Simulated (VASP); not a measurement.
A run of VASP 6.6.1 is set up as follows.

The input INCAR:

```
SYSTEM = GaP
PREC = Accurate
ENCUT = 500
EDIFF = 1E-6
ISMEAR = 0
SIGMA = 0.02
LREAL = .FALSE.
LASPH = .TRUE.
NELM = 120
ALGO = Normal
ISIF = 2
LWAVE = .FALSE.
LCHARG = .TRUE.
GGA = PE
LELF = .TRUE.
LVHAR = .TRUE.
NBANDS = 16
GGA_COMPAT = .FALSE.
```

File KPOINTS:

```
regular mesh
0
G
  8 8 8
  0 0 0
```

POSCAR

```
GaP
1.0
    0.0000000000      2.7529801883      2.7529801883
    2.7529801883      0.0000000000      2.7529801883
    2.7529801883      2.7529801883      0.0000000000
Ga P
1 1
Direct
    0.0000000000      0.0000000000      0.0000000000
    0.2500000000      0.2500000000      0.2500000000
```

Potentials or basis: VASP PAW PBE potentials, release 64 (Ga_d, P).

Launch:

```console
$ cat potpaw_PBE.64/Ga_d/POTCAR potpaw_PBE.64/P/POTCAR > POTCAR
$ mpirun -np 1 vasp_std > vasp.out
```

Question: What does it give for the band gap on the k mesh?

Answer: 1.58 eV.

Question: What does it give for the pressure?

Answer: -0.1 GPa.

**Experimental background.**

“Stacking defects in GaP nanowires: Electronic structure and optical properties”, 2018, arxiv:1810.01194 quotes, for a bulk crystal of GaP at 10 K: band gap 2.34 eV (indirect).

A measured gap of GaP is 2.34 eV (indirect; 10 K; quoted in “Stacking defects in GaP nanowires: Electronic structure and optical properties”, 2018, arxiv:1810.01194); the calculated 1.58 eV misses it by -0.76 eV. Spin-orbit coupling on Ga is left out. The value is that of PBE on a finite k mesh, which can miss the band edges, without temperature or zero-point motion. Semilocal functionals fall short of measured gaps as a rule.

The PBE single point behind this (2 atoms in its input) took 14 s of wall time on one MPI rank of Intel Xeon 8481C. The host was shared with other jobs, which can slow a run.
